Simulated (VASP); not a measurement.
# Rh (P6_3/mmc) in VASP: single point with r2SCAN

Aim: the single point of Rh with r2SCAN.

All numbers are computed with VASP 6.6.1; they aren't measurements. Logs are shortened: lines on timing, memory, paths and dates and some standing lists are left out, and cuts for length are marked.

## (1) The cell of the first run

Symmetry: P6_3/mmc, No. 194, hexagonal system. Conventional cell: a = 2.739 Å, b = 2.739 Å, c = 4.414 Å, α = 90.00°, β = 90.00°, γ = 120.00°. Rh (site symmetry -6m2) has 12 Rh at 2.72 to 2.74 Å within 3.6 Å.

This isn't the form of Rh at room conditions, which is fcc.

## (2) Single point, r2SCAN (14.34 Å³/atom)

The input, POSCAR:

```
Rh
1.0
    2.7390885627      0.0000000000      0.0000000000
   -1.3695442813      2.3721202785      0.0000000000
    0.0000000000      0.0000000000      4.4142153766
Rh
2
Direct
    0.3333333333      0.6666666667      0.2500000000
    0.6666666667      0.3333333333      0.7500000000
```

The input, INCAR.step1:

```
PREC     = Accurate       # precision mode
ENCUT    = 680            # plane-wave cutoff, eV
ISMEAR   = -1             # smearing method
SIGMA    = 0.1            # smearing width, eV
LREAL    = False          # projectors in reciprocal space
LASPH    = True           # aspherical terms in the spheres
NELM     = 120            # most SCF steps
NBANDS   = 24             # bands
GGA      = PE             # functional
ALGO     = Normal         # electronic algorithm
EDIFF    = 1E-5           # SCF threshold, eV
LWAVE    = True           # write WAVECAR
LCHARG   = False          # write CHGCAR
GGA_COMPAT= False
```

The input, INCAR.step2:

```
PREC     = Accurate       # precision mode
ENCUT    = 680            # plane-wave cutoff, eV
EDIFF    = 1E-6           # SCF threshold, eV
ISMEAR   = -1             # smearing method
SIGMA    = 0.1            # smearing width, eV
LREAL    = False          # projectors in reciprocal space
LASPH    = True           # aspherical terms in the spheres
NELM     = 120            # most SCF steps
ALGO     = Normal         # electronic algorithm
ISIF     = 2              # what is computed and relaxed
LWAVE    = False          # write WAVECAR
LCHARG   = True           # write CHGCAR
METAGGA  = R2SCAN         # meta-GGA
LMIXTAU  = True         
LELF     = True           # ELF
LVHAR    = True         
NBANDS   = 24             # bands
ISTART   = 1            
GGA_COMPAT= False
```

The input, KPOINTS:

```
Automatic mesh
0
Gamma
  15 15 8
```

Potentials or basis: VASP PAW PBE potentials, release 64 (Rh_sv_GW).

Command:

```sh
> cat potpaw_PBE.64/Rh_sv_GW/POTCAR > POTCAR
> cp INCAR.step1 INCAR
> mpirun -np 1 vasp_std > vasp.out
> cp INCAR.step2 INCAR
> mpirun -np 1 vasp_std > vasp.out
```

OUTCAR:

```text
PREC = Accurate
   ENCUT = 680
   EDIFF = 1E-6
   ISMEAR = -1
   LREAL = False
   LASPH = True
   NELM = 120
   ISIF = 2
   METAGGA = R2SCAN
   ISTART = 1

 ion  position               nearest neighbor table
   1  0.333  0.667  0.250-
   2  0.667  0.333  0.750-

  LATTYP: Found a hexagonal cell.
 ALAT       =     2.7390885627
 C/A-ratio  =     1.6115635824

  Lattice vectors:

 A1 = (   2.7390885627,   0.0000000000,   0.0000000000)
 A2 = (  -1.3695442813,   2.3721202785,   0.0000000000)
 A3 = (   0.0000000000,   0.0000000000,   4.4142153766)

Analysis of symmetry for initial positions (statically):
=====================================================================
 Subroutine PRICEL returns:
 Original cell was already a primitive cell.

 Routine SETGRP: Setting up the symmetry group for a
 hexagonal supercell.

 Subroutine GETGRP returns: Found 24 space group operations
 (whereof 12 operations were pure point group operations)
 out of a pool of 24 trial point group operations.

The static configuration has the point symmetry D_3d.
 The point group associated with its full space group is D_6h.

Analysis of symmetry for dynamics (positions and initial velocities):
=====================================================================
 Subroutine PRICEL returns:
 Original cell was already a primitive cell.

 Routine SETGRP: Setting up the symmetry group for a
 hexagonal supercell.

 Subroutine GETGRP returns: Found 24 space group operations
 (whereof 12 operations were pure point group operations)
 out of a pool of 24 trial point group operations.

The dynamic configuration has the point symmetry D_3d.
 The point group associated with its full space group is D_6h.

 Subroutine INISYM returns: Found 24 space group operations
 (whereof 12 operations are pure point group operations),
 and found     1 'primitive' translations

----------------------------------------------------------------------------------------

                                     Primitive cell

  volume of cell :      28.6811

  direct lattice vectors                    reciprocal lattice vectors
     2.739088563  0.000000000  0.000000000     0.365084946  0.210781892  0.000000000
    -1.369544281  2.372120279  0.000000000     0.000000000  0.421563784  0.000000000
     0.000000000  0.000000000  4.414215377     0.000000000  0.000000000  0.226540827

  length of vectors
     2.739088563  2.739088563  4.414215377     0.421563784  0.421563784  0.226540827

  position of ions in fractional coordinates (direct lattice)
     0.333333333  0.666666667  0.250000000
     0.666666667  0.333333333  0.750000000

  ion indices of the primitive-cell ions
   primitive index   ion index
                 1           1
                 2           2

----------------------------------------------------------------------------------------

 KPOINTS: Automatic mesh

Automatic generation of k-mesh.
 Grid dimensions read from file:
 generate k-points for:   15   15    8

 Generating k-lattice:

  Cartesian coordinates                     Fractional coordinates (reciprocal lattice)
     0.024338996  0.014052126  0.000000000     0.066666667 -0.000000000  0.000000000
     0.000000000  0.028104252  0.000000000     0.000000000  0.066666667  0.000000000
     0.000000000  0.000000000  0.028317603     0.000000000  0.000000000  0.125000000

  Length of vectors
     0.028104252  0.028104252  0.028317603

  Shift w.r.t. Gamma in fractional coordinates (k-lattice)
     0.000000000  0.000000000  0.000000000

 Subroutine IBZKPT returns following result:
 ===========================================

 Found    135 irreducible k-points:

 Following reciprocal coordinates:
            Coordinates               Weight
  0.000000  0.000000  0.000000      1.000000
  0.066667  0.000000  0.000000      6.000000
  0.133333  0.000000  0.000000      6.000000
  0.200000  0.000000  0.000000      6.000000
  0.266667  0.000000  0.000000      6.000000
  0.333333  0.000000  0.000000      6.000000
[... 16 lines left out ...]
  0.333333  0.200000  0.000000     12.000000
  0.400000  0.200000  0.000000      6.000000
 [... further k-points ...]
   k-points           NKPTS =    135   k-points in BZ     NKDIM =    135   number of bands    NBANDS=     24
   number of dos      NEDOS =    301   number of ions     NIONS =      2
   total plane-waves  NPLWV =  23040
   dimension x,y,z NGX =    24 NGY =   24 NGZ =   40
   dimension x,y,z NGXF=    48 NGYF=   48 NGZF=   80
   ions per type =               2
   NGX,Y,Z   is equivalent  to a cutoff of  14.57, 14.57, 15.06 a.u.
   NGXF,Y,Z  is equivalent  to a cutoff of  29.13, 29.13, 30.13 a.u.
 SYSTEM =  unknown system
   PREC   = accura    normal or accurate (medium, high low for compatibility)
   ISTART =      1    job   : 0-new  1-cont  2-samecut
   ICHARG =      0    charge: 1-file 2-atom 10-const
   ISPIN  =      1    spin polarized calculation?
   LNONCOLLINEAR =      F non collinear calculations
   LSORBIT =      F    spin-orbit coupling
   LASPH  =      T    aspherical Exc in radial PAW
   ENCUT  =  680.0 eV  49.98 Ry    7.07 a.u.   5.82  5.82  9.39*2*pi/ulx,y,z
   NELM   =    120;   NELMIN=  2; NELMDL=  0     # of ELM steps
   EDIFF  = 0.1E-05   stopping-criterion for ELM
   LREAL  =      F    real-space projection
   EDIFFG = 0.1E-04   stopping-criterion for IOM
   NSW    =      0    number of steps for IOM
   IBRION =     -1    ionic relax: 0-MD 1-quasi-New 2-CG
   NFREE  =      0    steps in history (QN), initial steepest desc. (CG)
   ISIF   =      2    stress and relaxation
   ISYM   =      2    0-nonsym 1-usesym 2-fastsym
   POTIM  = 0.5000    time-step for ionic-motion
   TEBEG  =    0.0;   TEEND  =   0.0 temperature during run
   PSTRESS=    0.0 pullay stress
   NELECT =      34.0000    total number of electrons
   NUPDOWN=      -1.0000    fix difference up-down
   EMIN   =  10.00;   EMAX   =-10.00  energy-range for DOS
   EFERMI =   0.00;   METHOD = LEGACY
   ISMEAR =    -1;   SIGMA  =   0.10  broadening in eV -4-tet -1-fermi 0-gaus
   EFERMI_NEDOS =   21; number of points for ismear=-14 and -15
   IALGO  =     38    algorithm
   IMIX   =      4    mixing-type and parameters
     AMIX     =   0.40;   BMIX     =  1.00
     AMIX_MAG =   1.60;   BMIX_MAG =  1.00
  volume/ion in A,a.u.               =      14.34        96.77
  Fermi-wavevector in a.u.,A,eV,Ry     =   1.732616  3.274170 40.844130  3.001959
  Thomas-Fermi vector in A             =   2.806759
   LORBIT       =      0    0 simple, 1 ext, 2 COOP (PROOUT), +10 PAW based schemes
   METAGGA = R2SCAN    functional components
   LHFCALC =     F    Hartree Fock is set to
   AEXX    =    0.0000 exact exchange contribution
   IVDW    =     0    specifies the selected vdW correction
   LEPSILON=     F    determine dielectric tensor
   LRPA    =     F    only Hartree local field effects (RPA)
 non-spin polarized calculation
  energy-cutoff  :      680.00
  volume of cell :       28.68
 maximum number of plane-waves:      1182
 NGX is ok and might be reduce to    24

 number of electron      33.9999996 magnetization

 Free energy of the ion-electron system (eV)
  ---------------------------------------------------
  ext. energy  EPLUGINS =         0.00000000
  ---------------------------------------------------
  free energy    TOTEN  =       -46.49797578 eV

  energy without entropy =      -46.38345297  energy(sigma->0) =      -46.44071437

 E-fermi :  10.0619     XC(G=0): -14.9598

 val. band max:       10.0608336503   @ k =   0.4000   0.2000   0.2500
 cond. band min:      10.0672338383   @ k =   0.2667   0.0667   0.3750
 fundamental gap:      0.0064001880
 Fermi energy:        10.0619224510

 k-point     1 :       0.0000    0.0000    0.0000
  band No.  band energies     occupation
      1     -71.0402      2.00000
      2     -70.9318      2.00000
      3     -38.4287      2.00000
      4     -37.8231      2.00000
      5     -37.8231      2.00000
      6     -37.7306      2.00000
[... 16 lines left out ...]
     23      28.7761      0.00000
     24      29.3043      0.00000

 k-point     2 :       0.0667    0.0000    0.0000
  band No.  band energies     occupation
      1     -71.0364      2.00000
      2     -70.9301      2.00000
      3     -38.4191      2.00000
      4     -37.8444      2.00000
      5     -37.8301      2.00000
      6     -37.7436      2.00000
[... 16 lines left out ...]
     23      28.9453      0.00000
     24      29.4021      0.00000

 k-point     3 :       0.1333    0.0000    0.0000
  band No.  band energies     occupation
      1     -71.0255      2.00000
      2     -70.9254      2.00000
      3     -38.3913      2.00000
      4     -37.9047      2.00000
      5     -37.8496      2.00000
      6     -37.8056      2.00000
[... 16 lines left out ...]
     23      29.1797      0.00000
     24      29.3504      0.00000

 k-point     4 :       0.2000    0.0000    0.0000
  band No.  band energies     occupation
      1     -71.0090      2.00000
      2     -70.9189      2.00000
      3     -38.3478      2.00000
      4     -37.9936      2.00000
      5     -37.8955      2.00000
      6     -37.8774      2.00000
[... 16 lines left out ...]
     23      28.6292      0.00000
     24      28.9967      0.00000

 k-point     5 :       0.2667    0.0000    0.0000
  band No.  band energies     occupation
      1     -70.9893      2.00000
      2     -70.9121      2.00000
      3     -38.2928      2.00000
      4     -38.0960      2.00000
      5     -37.9966      2.00000
      6     -37.9086      2.00000
[... 16 lines left out ...]
     23      26.9393      0.00000
     24      27.6621      0.00000

 k-point     6 :       0.3333    0.0000    0.0000
  band No.  band energies     occupation
      1     -70.9692      2.00000
      2     -70.9068      2.00000
      3     -38.2322      2.00000
      4     -38.1941      2.00000
      5     -38.0914      2.00000
      6     -37.9378      2.00000
[... 16 lines left out ...]
     23      25.4341      0.00000
     24      26.4944      0.00000
[... 379 lines left out ...]
 k-point    21 :       0.2000    0.2000    0.0000
  band No.  band energies     occupation
      1     -70.9641      2.00000
      2     -70.9058      2.00000
      3     -38.2162      2.00000
      4     -38.1391      2.00000
      5     -38.1333      2.00000
      6     -37.9466      2.00000
[... 16 lines left out ...]
     23      22.2127      0.00000
     24      26.9314      0.00000

 k-point    22 :       0.2667    0.2000    0.0000
  band No.  band energies     occupation
      1     -70.9473      2.00000
      2     -70.9039      2.00000
      3     -38.2059      2.00000
      4     -38.1587      2.00000
      5     -38.1565      2.00000
      6     -37.9957      2.00000
[... 16 lines left out ...]
     23      21.0158      0.00000
     24      26.3344      0.00000

 k-point    23 :       0.3333    0.2000    0.0000
  band No.  band energies     occupation
      1     -70.9338      2.00000
      2     -70.9046      2.00000
      3     -38.2504      2.00000
      4     -38.1610      2.00000
      5     -38.1066      2.00000
      6     -38.0422      2.00000
[... 16 lines left out ...]
     23      21.9248      0.00000
     24      25.7178      0.00000

 k-point    24 :       0.4000    0.2000    0.0000
  band No.  band energies     occupation
      1     -70.9280      2.00000
      2     -70.9059      2.00000
      3     -38.2659      2.00000
      4     -38.1581      2.00000
      5     -38.0813      2.00000
      6     -38.0635      2.00000
[... 16 lines left out ...]
     23      22.6572      0.00000
     24      24.9394      0.00000

 [... further k-points ...]

------------------------ aborting loop because EDIFF is reached ----------------------------------------

  FORCE on cell =-STRESS in cart. coord.  units (eV):
  Direction    XX          YY          ZZ          XY          YZ          ZX
  --------------------------------------------------------------------------------------
  -------------------------------------------------------------------------------------
  Total       -1.7029127     -1.7029127     -1.8193210     -0.0000000      0.0000000      0.0000000
  in kB      -95.1276283    -95.1276283   -101.6303955     -0.0000000      0.0000000      0.0000000
  external PRESSURE =     -97.2952174 kB  Pullay stress =       0.0000000 kB

 VOLUME and BASIS-vectors are now :
 -----------------------------------------------------------------------------
  energy-cutoff  :      680.00
  volume of cell :       28.68
      direct lattice vectors                 reciprocal lattice vectors
     2.739088563  0.000000000  0.000000000     0.365084946  0.210781892  0.000000000
    -1.369544281  2.372120279  0.000000000     0.000000000  0.421563784  0.000000000
     0.000000000  0.000000000  4.414215377     0.000000000  0.000000000  0.226540827

 POSITION                                       TOTAL-FORCE (eV/Angst)
 -----------------------------------------------------------------------------------
     -0.00000      1.58141      1.10355        -0.000000      0.000000      0.000000
      1.36954      0.79071      3.31066         0.000000     -0.000000      0.000000
 -----------------------------------------------------------------------------------
    total drift:                                0.000000     -0.000000      0.000000

  FREE ENERGIE OF THE ION-ELECTRON SYSTEM (eV)
  ---------------------------------------------------
  free  energy   TOTEN  =       -46.4979757758 eV

  energy  without entropy=      -46.3834529741  energy(sigma->0) =      -46.44071437
```

Run time: 5.3 min. Hardware: 1 thread of Intel Xeon Platinum 8259CL at 2.50GHz (Skylake/Cascade Lake), shared host; peak memory 0.28 GiB.

Results:

```yaml
Free_energy: -46.4980 eV
Pressure: -9.7 GPa
Band_gap_on_the_k_mesh: zero (bands 17 and 18 overlap by 2.24 eV)
```

Caveat: the cell stands under tension; the PAW data sets were made with another functional, which shifts forces and pressure a little.
